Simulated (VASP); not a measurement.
Set up this calculation in VASP 6.6.1, as the native input.

| Property | Result |
| --- | --- |
| Task | single point |
| Functional | PBE |
| Dispersion | D3(BJ) |
| Potentials or basis | VASP PAW PBE potentials, release 64 (Ge_d, Se) |
| Cutoff | 410 eV |
| k mesh | 7 × 6 × 1 |
| Occupations | gaussian, width 0.05 eV |
| Spin | no spin polarisation |
| Dipole correction | yes |
| Further INCAR settings | ALGO = Normal; EDIFF = 1e-06; NBANDS = 50; NELMDL = -8 |

The structure of GeSe lies in POSCAR:

```
GeSe
1.0
    3.9628572741      0.0000000000      0.0000000000
    0.0000000000      4.2334888656      0.0000000000
    0.0000000000      0.0000000000     22.7020379072
Ge Se
4 4
Direct
    0.7500000000      0.5989649146      0.2021365043
    0.2500000000      0.0989649146      0.3088757230
    1.3750000000      1.1989649146      0.4801300033
    0.8750000000      0.6989649146      0.5868692220
    0.2500000000      0.0174857244      0.1982200901
    0.7500000000      0.5174857244      0.3127921371
    0.8750000000      0.6174857244      0.4762135892
    1.3750000000      1.1174857244      0.5907856362
```

This cell differs from its parent crystal: layers slid over each other.

One way to write it, as run:

INCAR

```
SYSTEM = GeSe
PREC     = Accurate       ! precision mode
ENCUT    = 410            ! plane-wave cutoff, eV
EDIFF    = 1E-6           ! SCF threshold, eV
ISMEAR   = 0              ! smearing method
SIGMA    = 0.05           ! smearing width, eV
LREAL    = .FALSE.        ! projectors in reciprocal space
LASPH    = .TRUE.         ! aspherical terms in the spheres
NELM     = 120            ! most SCF steps
ALGO     = Normal         ! electronic algorithm
ISIF     = 2              ! what is computed and relaxed
LWAVE    = .FALSE.        ! write WAVECAR
LCHARG   = .TRUE.         ! write CHGCAR
LDIPOL   = .TRUE.       
IDIPOL   = 3            
DIPOL    = 0.5 0.5 0.395
GGA      = PE             ! functional
IVDW     = 12             ! dispersion correction
LELF     = .TRUE.         ! ELF
LVHAR    = .TRUE.       
LVACPOTAV= .TRUE.       
NBANDS   = 50             ! bands
GGA_COMPAT= .FALSE.      
NELMDL   = -8
```

KPOINTS

```
Automatic mesh
0
G
  7 6 1
  0 0 0
```

Potentials or basis: VASP PAW PBE potentials, release 64 (Ge_d, Se).

The run is started by

```console
$ cat potpaw_PBE.64/Ge_d/POTCAR potpaw_PBE.64/Se/POTCAR > POTCAR
$ mpirun -np 1 vasp_std > vasp.out
```

It gave:

The largest force is 0.147 eV/Å, the band gap on the k mesh is 1.14 eV (least direct gap 1.41 eV) and the dispersion energy per atom is -0.275 eV.

Caveat: the cell differs from its parent crystal (layers slid over each other).

It took 13 min on 1 thread of Oxide Virtual Turin-like Processor (shared host), peak memory 0.44 GiB.
